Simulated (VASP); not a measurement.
Write the native input for VASP 6.6.1 that does the following.

| Quantity | Value |
| --- | --- |
| Task | single point |
| Functional | PBE |
| Dispersion | D3(BJ) |
| Potentials or basis | VASP PAW PBE potentials, release 64 (Ti_sv, N, Al) |
| Cutoff | 520 eV |
| k mesh | 12 × 12 × 1 |
| Occupations | methfessel-paxton, width 0.1 eV |
| Spin | no spin polarisation |
| Dipole correction | yes |
| Further INCAR settings | ALGO = Normal; EDIFF = 1e-06; NBANDS = 52; NELMDL = -8 |

The structure of TiAlN (an interface model) lies in POSCAR:

```
TiAlN
1.0
    3.0028735209      0.0000000000      0.0000000000
    0.0000000000      3.0028735209      0.0000000000
    0.0000000000      0.0000000000     26.0044829957
Ti N Al
4 4 4
Direct
    0.0000000000      0.0000000000      0.2307294477
    0.5000000000      0.5000000000      0.3110454403
    0.0000000000      0.0000000000      0.3922969658
    0.5000000000      0.5000000000      0.4707496625
    0.5000000000      0.5000000000      0.2307294477
    0.0000000000      0.0000000000      0.3090273992
    0.5000000000      0.5000000000      0.3922735808
    0.0000000000      0.0000000000      0.4747377979
    0.0000000000      0.0000000000      0.5522015824
    0.5000000000      0.5000000000      0.6262077684
    0.0000000000      0.0000000000      0.7005915882
    0.5000000000      0.5000000000      0.7760673018
```

These files were run (other wordings do the same):

INCAR

```
PREC     = Accurate       # precision mode
ENCUT    = 520            # plane-wave cutoff, eV
EDIFF    = 1E-6           # SCF threshold, eV
ISMEAR   = 1              # smearing method
SIGMA    = 0.1            # smearing width, eV
LREAL    = False          # projectors in reciprocal space
LASPH    = True           # aspherical terms in the spheres
NELM     = 120            # most SCF steps
ALGO     = Normal         # electronic algorithm
ISIF     = 2              # what is computed and relaxed
LWAVE    = False          # write WAVECAR
LCHARG   = False          # write CHGCAR
LDIPOL   = True         
IDIPOL   = 3            
DIPOL    = 0.5 0.5 0.456
GGA      = PE             # functional
IVDW     = 12             # dispersion correction
NBANDS   = 52             # bands
GGA_COMPAT= False        
NELMDL   = -8
```

KPOINTS

```
regular mesh
0
Gamma
  12 12 1
```

Potentials or basis: VASP PAW PBE potentials, release 64 (Ti_sv, N, Al).

Run with:

```bash
$ cat potpaw_PBE.64/Ti_sv/POTCAR potpaw_PBE.64/N/POTCAR potpaw_PBE.64/Al/POTCAR > POTCAR
$ mpirun -np 1 vasp_std > vasp.out
```

It gave:

```json
{
  "Largest force": "1.611 eV/Å",
  "Band gap on the k mesh": "zero (bands 40 and 41 overlap by 1.34 eV)",
  "Dispersion energy per atom": "-0.355 eV"
}
```

It took 17 min on 1 thread of AMD EPYC 9755 128-Core Processor, with other jobs on the host, peak memory 0.44 GiB.
